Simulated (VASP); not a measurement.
# Si (Fd-3m) in VASP: single point with r2SCAN+rVV10

Aim: the single point of Si with r2SCAN+rVV10.

Program: VASP 6.6.1. These are calculated values, not measurements. Logs are shortened: lines on timing, memory, paths and dates and some standing lists are left out, and cuts for length are marked.

## (1) The cell of the first run

Symmetry: Fd-3m, No. 227, cubic system. Conventional cell: a = 5.436 Å, b = 5.436 Å, c = 5.436 Å, α = 90.00°, β = 90.00°, γ = 90.00°. Si (site symmetry -43m) has 4 Si at 2.35 Å within 3.1 Å.

## (2) Single point, r2SCAN+rVV10

File POSCAR:

```
Si
1.0
    0.0000000000      2.7177770149      2.7177770149
    2.7177770149      0.0000000000      2.7177770149
    2.7177770149      2.7177770149      0.0000000000
Si
2
Direct
    0.0000000000      0.0000000000      0.0000000000
    0.2500000000      0.2500000000      0.2500000000
```

File INCAR.step1:

```
ALGO = Normal
EDIFF = 1E-5
ENCUT = 550
GGA = PE
GGA_COMPAT = False
ISMEAR = 0
LASPH = True
LCHARG = False
LREAL = False
LWAVE = True
NBANDS = 11
NELM = 120
PREC = Accurate
SIGMA = 0.02
```

File INCAR.step2:

```
ALGO = Normal
BPARAM = 11.95
CPARAM = 0.0093
EDIFF = 1E-6
ENCUT = 550
GGA_COMPAT = False
ISIF = 2
ISMEAR = 0
ISTART = 1
IVDW_NL = 2
LASPH = True
LCHARG = True
LELF = True
LMIXTAU = True
LREAL = False
LUSE_VDW = True
LVHAR = True
LWAVE = False
METAGGA = R2SCAN
NBANDS = 11
NELM = 120
PREC = Accurate
SIGMA = 0.02
```

File KPOINTS:

```
k-points
0
Gamma
  10 10 10
```

Potentials or basis: VASP PAW PBE potentials, release 64 (Si).

The run is started by

```sh
cat potpaw_PBE.64/Si/POTCAR > POTCAR
cp INCAR.step1 INCAR
mpirun -np 1 vasp_std > vasp.out
cp INCAR.step2 INCAR
mpirun -np 1 vasp_std > vasp.out
```

OUTCAR:

```text
BPARAM = 11.95
   EDIFF = 1E-6
   ENCUT = 550
   ISIF = 2
   ISMEAR = 0
   ISTART = 1
   IVDW_NL = 2
   LASPH = True
   LREAL = False
   METAGGA = R2SCAN
   NELM = 120
   PREC = Accurate

 ion  position               nearest neighbor table
   1  0.000  0.000  0.000-   2 2.35   2 2.35   2 2.35   2 2.35
   2  0.250  0.250  0.250-   1 2.35   1 2.35   1 2.35   1 2.35

  LATTYP: Found a face centered cubic cell.
 ALAT       =     5.4355540298

  Lattice vectors:

 A1 = (   0.0000000000,   2.7177770149,   2.7177770149)
 A2 = (   2.7177770149,   0.0000000000,   2.7177770149)
 A3 = (   2.7177770149,   2.7177770149,   0.0000000000)

Analysis of symmetry for initial positions (statically):
=====================================================================
 Subroutine PRICEL returns:
 Original cell was already a primitive cell.

 Routine SETGRP: Setting up the symmetry group for a
 face centered cubic supercell.

 Subroutine GETGRP returns: Found 48 space group operations
 (whereof 24 operations were pure point group operations)
 out of a pool of 48 trial point group operations.

The static configuration has the point symmetry T_d .
 The point group associated with its full space group is O_h .

Analysis of symmetry for dynamics (positions and initial velocities):
=====================================================================
 Subroutine PRICEL returns:
 Original cell was already a primitive cell.

 Routine SETGRP: Setting up the symmetry group for a
 face centered cubic supercell.

 Subroutine GETGRP returns: Found 48 space group operations
 (whereof 24 operations were pure point group operations)
 out of a pool of 48 trial point group operations.

The dynamic configuration has the point symmetry T_d .
 The point group associated with its full space group is O_h .

 Subroutine INISYM returns: Found 48 space group operations
 (whereof 24 operations are pure point group operations),
 and found     1 'primitive' translations

----------------------------------------------------------------------------------------

                                     Primitive cell

  volume of cell :      40.1487

  direct lattice vectors                    reciprocal lattice vectors
     0.000000000  2.717777015  2.717777015    -0.183973886  0.183973886  0.183973886
     2.717777015  0.000000000  2.717777015     0.183973886 -0.183973886  0.183973886
     2.717777015  2.717777015  0.000000000     0.183973886  0.183973886 -0.183973886

  length of vectors
     3.843517114  3.843517114  3.843517114     0.318652119  0.318652119  0.318652119

  position of ions in fractional coordinates (direct lattice)
     0.000000000  0.000000000  0.000000000
     0.250000000  0.250000000  0.250000000

  ion indices of the primitive-cell ions
   primitive index   ion index
                 1           1
                 2           2

----------------------------------------------------------------------------------------

 KPOINTS: k-points

Automatic generation of k-mesh.
 Grid dimensions read from file:
 generate k-points for:   10   10   10

 Generating k-lattice:

  Cartesian coordinates                     Fractional coordinates (reciprocal lattice)
    -0.018397389  0.018397389  0.018397389     0.100000000  0.000000000  0.000000000
     0.018397389 -0.018397389  0.018397389     0.000000000  0.100000000  0.000000000
     0.018397389  0.018397389 -0.018397389     0.000000000  0.000000000  0.100000000

  Length of vectors
     0.031865212  0.031865212  0.031865212

  Shift w.r.t. Gamma in fractional coordinates (k-lattice)
     0.000000000  0.000000000  0.000000000

 Subroutine IBZKPT returns following result:
 ===========================================

 Found     47 irreducible k-points:

 Following reciprocal coordinates:
            Coordinates               Weight
  0.000000  0.000000  0.000000      1.000000
  0.100000  0.000000  0.000000      8.000000
  0.200000  0.000000  0.000000      8.000000
  0.300000  0.000000  0.000000      8.000000
  0.400000  0.000000  0.000000      8.000000
  0.500000  0.000000  0.000000      4.000000
[... 16 lines left out ...]
  0.300000  0.300000  0.000000      6.000000
  0.400000  0.300000  0.000000     24.000000
 [... further k-points ...]
   k-points           NKPTS =     47   k-points in BZ     NKDIM =     47   number of bands    NBANDS=     11
   number of dos      NEDOS =    301   number of ions     NIONS =      2
   total plane-waves  NPLWV =  27000
   dimension x,y,z NGX =    30 NGY =   30 NGZ =   30
   dimension x,y,z NGXF=    60 NGYF=   60 NGZF=   60
   ions per type =               2
   NGX,Y,Z   is equivalent  to a cutoff of  12.98, 12.98, 12.98 a.u.
   NGXF,Y,Z  is equivalent  to a cutoff of  25.95, 25.95, 25.95 a.u.
 SYSTEM =  unknown system
   PREC   = accura    normal or accurate (medium, high low for compatibility)
   ISTART =      1    job   : 0-new  1-cont  2-samecut
   ICHARG =      0    charge: 1-file 2-atom 10-const
   ISPIN  =      1    spin polarized calculation?
   LNONCOLLINEAR =      F non collinear calculations
   LSORBIT =      F    spin-orbit coupling
   LASPH  =      T    aspherical Exc in radial PAW
   ENCUT  =  550.0 eV  40.42 Ry    6.36 a.u.   7.35  7.35  7.35*2*pi/ulx,y,z
   NELM   =    120;   NELMIN=  2; NELMDL=  0     # of ELM steps
   EDIFF  = 0.1E-05   stopping-criterion for ELM
   LREAL  =      F    real-space projection
   EDIFFG = 0.1E-04   stopping-criterion for IOM
   NSW    =      0    number of steps for IOM
   IBRION =     -1    ionic relax: 0-MD 1-quasi-New 2-CG
   NFREE  =      0    steps in history (QN), initial steepest desc. (CG)
   ISIF   =      2    stress and relaxation
   ISYM   =      2    0-nonsym 1-usesym 2-fastsym
   POTIM  = 0.5000    time-step for ionic-motion
   TEBEG  =    0.0;   TEEND  =   0.0 temperature during run
   PSTRESS=    0.0 pullay stress
   NELECT =       8.0000    total number of electrons
   NUPDOWN=      -1.0000    fix difference up-down
   EMIN   =  10.00;   EMAX   =-10.00  energy-range for DOS
   EFERMI =   0.00;   METHOD = LEGACY
   ISMEAR =     0;   SIGMA  =   0.02  broadening in eV -4-tet -1-fermi 0-gaus
   EFERMI_NEDOS =   21; number of points for ismear=-14 and -15
   IALGO  =     38    algorithm
   IMIX   =      4    mixing-type and parameters
     AMIX     =   0.40;   BMIX     =  1.00
     AMIX_MAG =   1.60;   BMIX_MAG =  1.00
  volume/ion in A,a.u.               =      20.07       135.47
  Fermi-wavevector in a.u.,A,eV,Ry     =   0.956198  1.806952 12.439997  0.914314
  Thomas-Fermi vector in A             =   2.085104
   LORBIT       =      0    0 simple, 1 ext, 2 COOP (PROOUT), +10 PAW based schemes
   METAGGA = R2SCAN    functional components
   LHFCALC =     F    Hartree Fock is set to
   AEXX    =    0.0000 exact exchange contribution
   IVDW_NL    =     2    kernel type
   BPARAM     =11.9500
   IVDW    =     0    specifies the selected vdW correction
   LEPSILON=     F    determine dielectric tensor
   LRPA    =     F    only Hartree local field effects (RPA)
 non-spin polarized calculation
 Gauss-broadening in eV      SIGMA  =   0.02
  energy-cutoff  :      550.00
  volume of cell :       40.15
 maximum number of plane-waves:      1243
 NGX is ok and might be reduce to    30

 number of electron       8.0000001 magnetization

 Free energy of the ion-electron system (eV)
  ---------------------------------------------------
  ext. energy  EPLUGINS =         0.00000000
  ---------------------------------------------------
  free energy    TOTEN  =       -17.40379751 eV

  energy without entropy =      -17.40379751  energy(sigma->0) =      -17.40379751

 E-fermi :   5.8406     XC(G=0):  -9.8829

 val. band max:        5.7097339297   @ k =   0.0000   0.0000   0.0000
 cond. band min:       6.4596217749   @ k =   0.4000   0.4000   0.0000
 fundamental gap:      0.7498878451
 Fermi energy:         5.8405837868

 k-point     1 :       0.0000    0.0000    0.0000
  band No.  band energies     occupation
      1      -6.8082      2.00000
      2       5.7097      2.00000
      3       5.7097      2.00000
      4       5.7097      2.00000
      5       8.4582      0.00000
      6       8.4582      0.00000
      7       8.4582      0.00000
      8       9.6589      0.00000
      9      13.8287      0.00000
     10      13.8287      0.00000
     11      14.3122      0.00000

 k-point     2 :       0.1000    0.0000    0.0000
  band No.  band energies     occupation
      1      -6.6705      2.00000
      2       4.5411      2.00000
      3       5.5003      2.00000
      4       5.5003      2.00000
      5       8.5456      0.00000
      6       8.7675      0.00000
      7       8.7676      0.00000
      8      10.5370      0.00000
      9      13.4706      0.00000
     10      13.4706      0.00000
     11      14.8576      0.00000

 k-point     3 :       0.2000    0.0000    0.0000
  band No.  band energies     occupation
      1      -6.2640      2.00000
      2       2.5992      2.00000
      3       5.0969      2.00000
      4       5.0969      2.00000
      5       8.2376      0.00000
      6       9.3064      0.00000
      7       9.3064      0.00000
      8      12.3359      0.00000
      9      13.1584      0.00000
     10      13.1584      0.00000
     11      15.5040      0.00000

 k-point     4 :       0.3000    0.0000    0.0000
  band No.  band energies     occupation
      1      -5.6167      2.00000
      2       0.7252      2.00000
      3       4.7409      2.00000
      4       4.7409      2.00000
      5       7.8855      0.00000
      6       9.4866      0.00000
      7       9.4866      0.00000
      8      13.7480      0.00000
      9      13.7480      0.00000
     10      13.9375      0.00000
     11      15.2765      0.00000

 k-point     5 :       0.4000    0.0000    0.0000
  band No.  band energies     occupation
      1      -4.8309      2.00000
      2      -0.8262      2.00000
      3       4.5147      2.00000
      4       4.5147      2.00000
      5       7.6473      0.00000
      6       9.3624      0.00000
      7       9.3624      0.00000
      8      14.0927      0.00000
      9      15.2259      0.00000
     10      15.2259      0.00000
     11      16.5442      0.00000
[... 211 lines left out ...]
 k-point    21 :      -0.3000    0.2000    0.0000
  band No.  band energies     occupation
      1      -4.6338      2.00000
      2      -0.2348      2.00000
      3       2.1087      2.00000
      4       4.3162      2.00000
      5       8.4305      0.00000
      6      10.5477      0.00000
      7      10.6869      0.00000
      8      12.9344      0.00000
      9      12.9372      0.00000
     10      15.9025      0.00000
     11      18.3380      0.00000

 k-point    22 :      -0.2000    0.2000    0.0000
  band No.  band energies     occupation
      1      -5.3894      2.00000
      2       1.0702      2.00000
      3       2.5778      2.00000
      4       4.8127      2.00000
      5       8.8943      0.00000
      6       9.9791      0.00000
      7      10.3545      0.00000
      8      11.9190      0.00000
      9      12.1862      0.00000
     10      17.1495      0.00000
     11      17.2342      0.00000

 k-point    23 :       0.3000    0.3000    0.0000
  band No.  band energies     occupation
      1      -5.1781      2.00000
      2       1.1468      2.00000
      3       3.3568      2.00000
      4       3.3568      2.00000
      5       6.7442      0.00000
      6       8.3761      0.00000
      7      12.8092      0.00000
      8      12.8092      0.00000
      9      15.5820      0.00000
     10      15.6738      0.00000
     11      18.9581      0.00000

 k-point    24 :       0.4000    0.3000    0.0000
  band No.  band energies     occupation
      1      -4.5329      2.00000
      2       0.0836      2.00000
      3       2.7132      2.00000
      4       3.1399      2.00000
      5       6.9409      0.00000
      6       8.1943      0.00000
      7      13.1609      0.00000
      8      13.2458      0.00000
      9      16.7634      0.00000
     10      17.2946      0.00000
     11      18.6369      0.00000

 [... further k-points ...]

------------------------ aborting loop because EDIFF is reached ----------------------------------------

  FORCE on cell =-STRESS in cart. coord.  units (eV):
  Direction    XX          YY          ZZ          XY          YZ          ZX
  --------------------------------------------------------------------------------------
  -------------------------------------------------------------------------------------
  Total       -0.0556948     -0.0556948     -0.0556948      0.0000000      0.0000000     -0.0000000
  in kB       -2.2225599     -2.2225599     -2.2225599      0.0000000      0.0000000     -0.0000000
  external PRESSURE =      -2.2225599 kB  Pullay stress =       0.0000000 kB

 VOLUME and BASIS-vectors are now :
 -----------------------------------------------------------------------------
  energy-cutoff  :      550.00
  volume of cell :       40.15
      direct lattice vectors                 reciprocal lattice vectors
     0.000000000  2.717777015  2.717777015    -0.183973886  0.183973886  0.183973886
     2.717777015  0.000000000  2.717777015     0.183973886 -0.183973886  0.183973886
     2.717777015  2.717777015  0.000000000     0.183973886  0.183973886 -0.183973886

 POSITION                                       TOTAL-FORCE (eV/Angst)
 -----------------------------------------------------------------------------------
      0.00000      0.00000      0.00000         0.000000      0.000000      0.000000
      1.35889      1.35889      1.35889        -0.000000     -0.000000     -0.000000
 -----------------------------------------------------------------------------------
    total drift:                                0.000000     -0.000000     -0.000000

  FREE ENERGIE OF THE ION-ELECTRON SYSTEM (eV)
  ---------------------------------------------------
  free  energy   TOTEN  =       -17.4037975120 eV

  energy  without entropy=      -17.4037975120  energy(sigma->0) =      -17.40379751
```

Wall time 100 s (1 thread of Intel Xeon 8481C, shared host); peak memory 0.28 GiB.

What came out:

```
Free energy            : -17.4038 eV
Pressure               : -0.2 GPa
Band gap on the k mesh : 0.75 eV (least direct gap 2.75 eV)
```

Caveat: the PAW data sets were made with another functional, which shifts forces and pressure a little.
